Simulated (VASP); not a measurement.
Set up this calculation in VASP 6.6.1, as the native input.

```yaml
Task: single point
Functional: r2SCAN
Potentials_or_basis: VASP PAW PBE potentials, release 64 (Cu)
Cutoff: 660 eV
k_mesh: 3 × 13 × 2
Occupations: fermi-dirac, width 0.1 eV
Spin: no spin polarisation
Dipole_correction: no
Further_INCAR_settings: ALGO = Normal; EDIFF = 1e-06; NBANDS = 12
```

Crystal: Cu.

```
Cu
1.0
    11.77240    0.00000    0.00000
     0.00000    2.27732    0.00000
    -4.67591    0.00000   22.12326
Cu
1
Direct
  0.50000 0.50000 0.50000
```

The input as run:

POSCAR

```
Cu
1.0
   11.7723952739      0.0000000000      0.0000000000
    0.0000000000      2.2773152924      0.0000000000
   -4.6759131008      0.0000000000     22.1232617823
Cu
1
Direct
    0.5000000000      0.5000000000      0.5000000000
```

INCAR.step1

```
SYSTEM = Cu
PREC = Accurate ; ENCUT = 660
ISMEAR = -1 ; SIGMA = 0.1
LREAL = .False. ; LASPH = .True.
NELM = 120 ; NBANDS = 12
GGA = PE ; ALGO = Normal
EDIFF = 1E-5 ; LWAVE = .True.
LCHARG = .False. ; GGA_COMPAT = .False.
```

INCAR.step2

```
SYSTEM = Cu
PREC = Accurate ; ENCUT = 660
EDIFF = 1E-6 ; ISMEAR = -1
SIGMA = 0.1 ; LREAL = .False.
LASPH = .True. ; NELM = 120
ALGO = Normal ; ISIF = 2
LWAVE = .False. ; LCHARG = .False.
METAGGA = R2SCAN ; LMIXTAU = .True.
NBANDS = 12 ; ISTART = 1
GGA_COMPAT = .False.
```

KPOINTS

```
Automatic mesh
0
Gamma
  3 13 2
  0 0 0
```

Potentials or basis: VASP PAW PBE potentials, release 64 (Cu).

Launch:

```console
$ cat potpaw_PBE.64/Cu/POTCAR > POTCAR
$ cp INCAR.step1 INCAR
$ mpirun -np 1 vasp_std > vasp.out
$ cp INCAR.step2 INCAR
$ mpirun -np 1 vasp_std > vasp.out
```

Results of the run:

The pressure is 0.0 GPa and the band gap on the k mesh is zero (an odd number of electrons rules out a gap without spin polarisation).

Caveat: the PAW data sets were made with another functional, which shifts forces and pressure a little.

It took 36 min on 1 thread of Oxide Virtual Turin-like Processor, with other jobs on the host, peak memory 0.95 GiB.
